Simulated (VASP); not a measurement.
# Ge (Pm-3m) in VASP: single point with LDA

Aim: the single point of Ge with LDA.

Everything below comes from runs of VASP 6.6.1. Logs are shortened: lines on timing, memory, paths and dates and some standing lists are left out, and cuts for length are marked.

### Step 1. The cell of the first run

Symmetry: Pm-3m, No. 221, cubic system. The conventional cell has a = 4.222 Å, b = 4.222 Å, c = 4.222 Å, α = 90.00°, β = 90.00°, γ = 90.00°. Ge (site symmetry 4/mmm) has 8 Ge at 2.99 Å within 3.9 Å.

This isn't the form of Ge at room conditions, which is diamond.

### Step 2. Single point, LDA

INCAR

```
SYSTEM = Ge
PREC = Accurate ; ENCUT = 500
EDIFF = 1E-6 ; ISMEAR = 1
SIGMA = 0.1 ; LREAL = .FALSE.
LASPH = .TRUE. ; NELM = 120
ALGO = Normal ; ISIF = 2
LWAVE = .FALSE. ; LCHARG = .FALSE.
GGA = CA ; NBANDS = 28
GGA_COMPAT = .FALSE.
```

KPOINTS

```
regular mesh
0
G
  6 6 6
  0 0 0
```

POSCAR

```
Ge
1.0
    4.2223630000      0.0000000000      0.0000000000
    0.0000000000      4.2223630000      0.0000000000
    0.0000000000      0.0000000000      4.2223630000
Ge
3
Direct
    0.0000000000      0.5000000000      0.5000000000
    0.5000000000      0.0000000000      0.5000000000
    0.5000000000      0.5000000000      0.0000000000
```

Potentials or basis: VASP PAW LDA potentials, release 64 (Ge_d).

On the command line:

```bash
cat potpaw_LDA.64/Ge_d/POTCAR > POTCAR
mpirun -np 1 vasp_std > vasp.out
```

OUTCAR:

```text
SYSTEM = Ge
   PREC = Accurate
   ENCUT = 500
   EDIFF = 1E-6
   ISMEAR = 1
   LREAL = .FALSE.
   LASPH = .TRUE.
   NELM = 120
   ISIF = 2
   GGA = CA

 ion  position               nearest neighbor table
   1  0.000  0.500  0.500-
   2  0.500  0.000  0.500-
   3  0.500  0.500  0.000-

  LATTYP: Found a simple cubic cell.
 ALAT       =     4.2223630000

  Lattice vectors:

 A1 = (   4.2223630000,   0.0000000000,   0.0000000000)
 A2 = (   0.0000000000,   4.2223630000,   0.0000000000)
 A3 = (   0.0000000000,   0.0000000000,   4.2223630000)

Analysis of symmetry for initial positions (statically):
=====================================================================
 Subroutine PRICEL returns:
 Original cell was already a primitive cell.

 Routine SETGRP: Setting up the symmetry group for a
 simple cubic supercell.

 Subroutine GETGRP returns: Found 48 space group operations
 (whereof 48 operations were pure point group operations)
 out of a pool of 48 trial point group operations.

The static configuration has the point symmetry O_h .

Analysis of symmetry for dynamics (positions and initial velocities):
=====================================================================
 Subroutine PRICEL returns:
 Original cell was already a primitive cell.

 Routine SETGRP: Setting up the symmetry group for a
 simple cubic supercell.

 Subroutine GETGRP returns: Found 48 space group operations
 (whereof 48 operations were pure point group operations)
 out of a pool of 48 trial point group operations.

The dynamic configuration has the point symmetry O_h .

 Subroutine INISYM returns: Found 48 space group operations
 (whereof 48 operations are pure point group operations),
 and found     1 'primitive' translations

----------------------------------------------------------------------------------------

                                     Primitive cell

  volume of cell :      75.2778

  direct lattice vectors                    reciprocal lattice vectors
     4.222363000  0.000000000  0.000000000     0.236834209  0.000000000  0.000000000
     0.000000000  4.222363000  0.000000000     0.000000000  0.236834209  0.000000000
     0.000000000  0.000000000  4.222363000     0.000000000  0.000000000  0.236834209

  length of vectors
     4.222363000  4.222363000  4.222363000     0.236834209  0.236834209  0.236834209

  position of ions in fractional coordinates (direct lattice)
     0.000000000  0.500000000  0.500000000
     0.500000000  0.000000000  0.500000000
     0.500000000  0.500000000  0.000000000

  ion indices of the primitive-cell ions
   primitive index   ion index
                 1           1
                 2           2
                 3           3

----------------------------------------------------------------------------------------

 KPOINTS: regular mesh

Automatic generation of k-mesh.
 Grid dimensions read from file:
 generate k-points for:    6    6    6

 Generating k-lattice:

  Cartesian coordinates                     Fractional coordinates (reciprocal lattice)
     0.039472368  0.000000000  0.000000000     0.166666667  0.000000000  0.000000000
     0.000000000  0.039472368  0.000000000     0.000000000  0.166666667  0.000000000
     0.000000000  0.000000000  0.039472368     0.000000000  0.000000000  0.166666667

  Length of vectors
     0.039472368  0.039472368  0.039472368

  Shift w.r.t. Gamma in fractional coordinates (k-lattice)
     0.000000000  0.000000000  0.000000000

 Subroutine IBZKPT returns following result:
 ===========================================

 Found     20 irreducible k-points:

 Following reciprocal coordinates:
            Coordinates               Weight
  0.000000  0.000000  0.000000      1.000000
  0.166667  0.000000  0.000000      6.000000
  0.333333  0.000000  0.000000      6.000000
  0.500000  0.000000  0.000000      3.000000
  0.166667  0.166667  0.000000     12.000000
  0.333333  0.166667  0.000000     24.000000
[... 12 lines left out ...]
  0.500000  0.500000  0.333333      6.000000
  0.500000  0.500000  0.500000      1.000000
   k-points           NKPTS =     20   k-points in BZ     NKDIM =     20   number of bands    NBANDS=     28
   number of dos      NEDOS =    301   number of ions     NIONS =      3
   total plane-waves  NPLWV =  32768
   dimension x,y,z NGX =    32 NGY =   32 NGZ =   32
   dimension x,y,z NGXF=    64 NGYF=   64 NGZF=   64
   ions per type =               3
   NGX,Y,Z   is equivalent  to a cutoff of  12.60, 12.60, 12.60 a.u.
   NGXF,Y,Z  is equivalent  to a cutoff of  25.20, 25.20, 25.20 a.u.
 SYSTEM =  Ge
   PREC   = accura    normal or accurate (medium, high low for compatibility)
   ISTART =      0    job   : 0-new  1-cont  2-samecut
   ICHARG =      2    charge: 1-file 2-atom 10-const
   ISPIN  =      1    spin polarized calculation?
   LNONCOLLINEAR =      F non collinear calculations
   LSORBIT =      F    spin-orbit coupling
   LASPH  =      T    aspherical Exc in radial PAW
   ENCUT  =  500.0 eV  36.75 Ry    6.06 a.u.   7.70  7.70  7.70*2*pi/ulx,y,z
   NELM   =    120;   NELMIN=  2; NELMDL= -5     # of ELM steps
   EDIFF  = 0.1E-05   stopping-criterion for ELM
   LREAL  =      F    real-space projection
   EDIFFG = 0.1E-04   stopping-criterion for IOM
   NSW    =      0    number of steps for IOM
   IBRION =     -1    ionic relax: 0-MD 1-quasi-New 2-CG
   NFREE  =      0    steps in history (QN), initial steepest desc. (CG)
   ISIF   =      2    stress and relaxation
   ISYM   =      2    0-nonsym 1-usesym 2-fastsym
   POTIM  = 0.5000    time-step for ionic-motion
   TEBEG  =    0.0;   TEEND  =   0.0 temperature during run
   PSTRESS=    0.0 pullay stress
   NELECT =      42.0000    total number of electrons
   NUPDOWN=      -1.0000    fix difference up-down
   EMIN   =  10.00;   EMAX   =-10.00  energy-range for DOS
   EFERMI =   0.00;   METHOD = LEGACY
   ISMEAR =     1;   SIGMA  =   0.10  broadening in eV -4-tet -1-fermi 0-gaus
   EFERMI_NEDOS =   21; number of points for ismear=-14 and -15
   IALGO  =     38    algorithm
   IMIX   =      4    mixing-type and parameters
     AMIX     =   0.40;   BMIX     =  1.00
     AMIX_MAG =   1.60;   BMIX_MAG =  1.00
  volume/ion in A,a.u.               =      25.09       169.33
  Fermi-wavevector in a.u.,A,eV,Ry     =   1.347728  2.546837 24.713237  1.816372
  Thomas-Fermi vector in A             =   2.475455
   LORBIT       =      0    0 simple, 1 ext, 2 COOP (PROOUT), +10 PAW based schemes
   GGA     = CA    functional components
   LHFCALC =     F    Hartree Fock is set to
   AEXX    =    0.0000 exact exchange contribution
   IVDW    =     0    specifies the selected vdW correction
   LEPSILON=     F    determine dielectric tensor
   LRPA    =     F    only Hartree local field effects (RPA)
 non-spin polarized calculation
 Methfessel and Paxton  Order N= 1 SIGMA  =   0.10
  energy-cutoff  :      500.00
  volume of cell :       75.28
 maximum number of plane-waves:      1936
 NGX is ok and might be reduce to    32

 number of electron      42.0000037 magnetization

 Free energy of the ion-electron system (eV)
  ---------------------------------------------------
  ext. energy  EPLUGINS =         0.00000000
  ---------------------------------------------------
  free energy    TOTEN  =       -14.09320329 eV

  energy without entropy =      -14.09067611  energy(sigma->0) =      -14.09236089

 E-fermi :   3.3964     XC(G=0): -10.0201

 val. band max:        3.3735923233   @ k =   0.3333   0.1667   0.0000
 cond. band min:       3.4122516746   @ k =   0.3333   0.1667   0.1667
 fundamental gap:      0.0386593513
 Fermi energy:         3.3963575547

 k-point     1 :       0.0000    0.0000    0.0000
  band No.  band energies     occupation
      1     -21.1001      2.00000
      2     -21.1001      2.00000
      3     -21.1001      2.00000
      4     -21.0852      2.00000
      5     -21.0550      2.00000
      6     -21.0550      2.00000
[... 20 lines left out ...]
     27       9.7790      0.00000
     28       9.7790      0.00000

 k-point     2 :       0.1667    0.0000    0.0000
  band No.  band energies     occupation
      1     -21.0989      2.00000
      2     -21.0913      2.00000
      3     -21.0913      2.00000
      4     -21.0796      2.00000
      5     -21.0543      2.00000
      6     -21.0501      2.00000
[... 20 lines left out ...]
     27       9.1974      0.00000
     28       9.1974      0.00000

 k-point     3 :       0.3333    0.0000    0.0000
  band No.  band energies     occupation
      1     -21.0965      2.00000
      2     -21.0673      2.00000
      3     -21.0673      2.00000
      4     -21.0658      2.00000
      5     -21.0528      2.00000
      6     -21.0379      2.00000
[... 20 lines left out ...]
     27       9.0539      0.00000
     28       9.3915      0.00000

 k-point     4 :       0.5000    0.0000    0.0000
  band No.  band energies     occupation
      1     -21.0953      2.00000
      2     -21.0570      2.00000
      3     -21.0502      2.00000
      4     -21.0399      2.00000
      5     -21.0399      2.00000
      6     -21.0290      2.00000
[... 454 lines left out ...]
     27      10.0799      0.00000
     28      10.4274      0.00000

 k-point    19 :       0.5000    0.5000    0.3333
  band No.  band energies     occupation
      1     -21.0649      2.00000
      2     -21.0649      2.00000
      3     -21.0628      2.00000
      4     -21.0593      2.00000
      5     -21.0593      2.00000
      6     -21.0572      2.00000
[... 20 lines left out ...]
     27      10.6438      0.00000
     28      11.2421      0.00000

 k-point    20 :       0.5000    0.5000    0.5000
  band No.  band energies     occupation
      1     -21.0663      2.00000
      2     -21.0663      2.00000
      3     -21.0663      2.00000
      4     -21.0632      2.00000
      5     -21.0632      2.00000
      6     -21.0632      2.00000
[... 20 lines left out ...]
     27      11.2965      0.00000
     28      11.2965      0.00000

------------------------ aborting loop because EDIFF is reached ----------------------------------------

  FORCE on cell =-STRESS in cart. coord.  units (eV):
  Direction    XX          YY          ZZ          XY          YZ          ZX
  --------------------------------------------------------------------------------------
  -------------------------------------------------------------------------------------
  Total       -4.6954713     -4.6954713     -4.6954713     -0.0000000     -0.0000000      0.0000000
  in kB      -99.9362544    -99.9362544    -99.9362544     -0.0000000     -0.0000000      0.0000000
  external PRESSURE =     -99.9362544 kB  Pullay stress =       0.0000000 kB

 VOLUME and BASIS-vectors are now :
 -----------------------------------------------------------------------------
  energy-cutoff  :      500.00
  volume of cell :       75.28
      direct lattice vectors                 reciprocal lattice vectors
     4.222363000  0.000000000  0.000000000     0.236834209  0.000000000  0.000000000
     0.000000000  4.222363000  0.000000000     0.000000000  0.236834209  0.000000000
     0.000000000  0.000000000  4.222363000     0.000000000  0.000000000  0.236834209

 POSITION                                       TOTAL-FORCE (eV/Angst)
 -----------------------------------------------------------------------------------
      0.00000      2.11118      2.11118         0.000000      0.000000      0.000000
      2.11118      0.00000      2.11118         0.000000      0.000000      0.000000
      2.11118      2.11118      0.00000         0.000000      0.000000      0.000000
 -----------------------------------------------------------------------------------
    total drift:                                0.000000     -0.000000     -0.000000

  FREE ENERGIE OF THE ION-ELECTRON SYSTEM (eV)
  ---------------------------------------------------
  free  energy   TOTEN  =       -14.0932032867 eV

  energy  without entropy=      -14.0906761055  energy(sigma->0) =      -14.09236089
```

It took 19 s on 1 thread of Intel Xeon (Emerald Rapids), shared host; peak memory 0.16 GiB.

Results:

| Property | Result |
| --- | --- |
| Free energy | -14.0932 eV |
| Pressure | -10.0 GPa |
| Band gap on the k mesh | zero (bands 21 and 22 overlap by 3.77 eV) |

Caveat: the cell stands under tension.

The gap in the log of VASP goes by the Fermi energy; the results here count the filled bands.